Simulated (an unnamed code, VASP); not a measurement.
# One calculation of WC, two programs

Contents of POSCAR:

```
WC
1.0
    0.0000000000      2.2286360292      2.2286360292
    2.2286360292      0.0000000000      2.2286360292
    2.2286360292      2.2286360292      0.0000000000
W C
1 1
Direct
    0.0000000000      0.0000000000      0.0000000000
    0.5000000000      0.5000000000      0.5000000000
```

File INCAR.step1:

```
SYSTEM = WC
  ALGO = Normal
  EDIFF = 1E-5
  ENCUT = 1430
  GGA = PE
  GGA_COMPAT = .FALSE.
  ISMEAR = -1
  LASPH = .TRUE.
  LCHARG = .FALSE.
  LREAL = .FALSE.
  LWAVE = .TRUE.
  NBANDS = 16
  NELM = 120
  PREC = Accurate
  SIGMA = 0.1
```

Contents of INCAR.step2:

```
SYSTEM = WC
  ALGO = Normal
  EDIFF = 1E-6
  ENCUT = 1430
  GGA_COMPAT = .FALSE.
  ISIF = 2
  ISMEAR = -1
  ISTART = 1
  LASPH = .TRUE.
  LCHARG = .TRUE.
  LELF = .TRUE.
  LMIXTAU = .TRUE.
  LREAL = .FALSE.
  LVHAR = .TRUE.
  LWAVE = .FALSE.
  METAGGA = R2SCAN
  NBANDS = 16
  NELM = 120
  PREC = Accurate
  SIGMA = 0.1
```

KPOINTS

```
k-points
0
G
  11 11 11
  0 0 0
```

Input for the unnamed code:

```yaml
crystal:
  lattice:
    - [0.0, 2.22863602924622, 2.22863602924622]
    - [2.22863602924622, 0.0, 2.22863602924622]
    - [2.22863602924622, 2.22863602924622, 0.0]
  atoms:
    - { symbol: W, position: [0.0, 0.0, 0.0] }
    - { symbol: C, position: [0.5, 0.5, 0.5] }
basis:
  ecutwfc: 600.0
kpoints:
  mp_grid:
    grid: [11, 11, 11]
hamiltonian:
  xc: r2scan
scf:
  occupations:
    method: fermi_dirac
    width: 0.1
output:
  stress: true
```

Alike in both runs: task single point; functional r2SCAN; k mesh 11 × 11 × 11; occupations fermi-dirac, width 0.1 eV; no spin polarisation.

|  | VASP | unnamed code |
| --- | --- | --- |
| version | VASP 6.6.1 | unnamed code |
| potentials or method | VASP PAW PBE potentials, release 64 (W_sv, C_h), cutoff 1430 eV | plane waves, PAW |
| valence electrons in the cell | 18 | 18 |

The unnamed code gave:

- pressure (GPa): -20.7

Question: What did VASP give for the same quantities?

Answer: Pressure (GPa): -19.5.

VASP's potentials were made for PBE, not for r2SCAN.

Spin-orbit coupling is off throughout.

Time and hardware:

- unnamed code: 4.1 s of wall time on 1 thread of an Arm Neoverse V2.

Each run was timed once on a host shared with other jobs, which can slow it. A time includes anything else that the run computed. The unnamed code was a development build. These times show the scale of the cost.
